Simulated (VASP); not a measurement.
Set up this calculation in VASP 6.6.1, as the native input.

| Property | Result |
| --- | --- |
| Task | single point |
| Functional | PBE |
| Potentials or basis | VASP PAW PBE potentials, release 64 (In_d, P) |
| Cutoff | 500 eV |
| k mesh | 3 × 3 × 3 |
| Occupations | methfessel-paxton, width 0.1 eV |
| Spin | no spin polarisation |
| Dipole correction | no |
| Further INCAR settings | ALGO = Normal; EDIFF = 1e-06; NBANDS = 16 |

The structure of InP lies in POSCAR:

```
InP
1.0
    0.0000000000      2.9305000000      2.9305000000
    2.9305000000      0.0000000000      2.9305000000
    2.9305000000      2.9305000000      0.0000000000
In P
1 1
Direct
    0.0035473911      0.0018005960     -0.0066255912
    0.2368496500      0.2433250791      0.2745612098
```

One way to write it, as run:

INCAR

```
SYSTEM = InP
ALGO = Normal
EDIFF = 1E-6
ENCUT = 500
GGA = PE
GGA_COMPAT = .FALSE.
ISIF = 2
ISMEAR = 1
LASPH = .TRUE.
LCHARG = .FALSE.
LREAL = .FALSE.
LWAVE = .FALSE.
NBANDS = 16
NELM = 120
PREC = Accurate
SIGMA = 0.1
```

KPOINTS

```
k-points
0
G
  3 3 3
  0 0 0
```

Potentials or basis: VASP PAW PBE potentials, release 64 (In_d, P).

Command:

```console
$ cat potpaw_PBE.64/In_d/POTCAR potpaw_PBE.64/P/POTCAR > POTCAR
$ mpirun -np 1 vasp_std > vasp.out
```

It gave:

```json
{"Pressure": "4.5 GPa", "Largest force": "1.076 eV/Å", "Band gap on the k mesh": "0.54 eV, direct"}
```

Caveat: the k points lie up to 0.62 Å⁻¹ apart; spin-orbit coupling is left out, which moves the levels of the heavy elements; forces of over 1 eV/Å act on the atoms, so gaps and moduli don't describe the material at rest.

It took 7.3 s on 1 thread of Intel(R) Xeon(R) 6975P-C (Granite Rapids), on a shared host, peak memory 0.16 GiB.
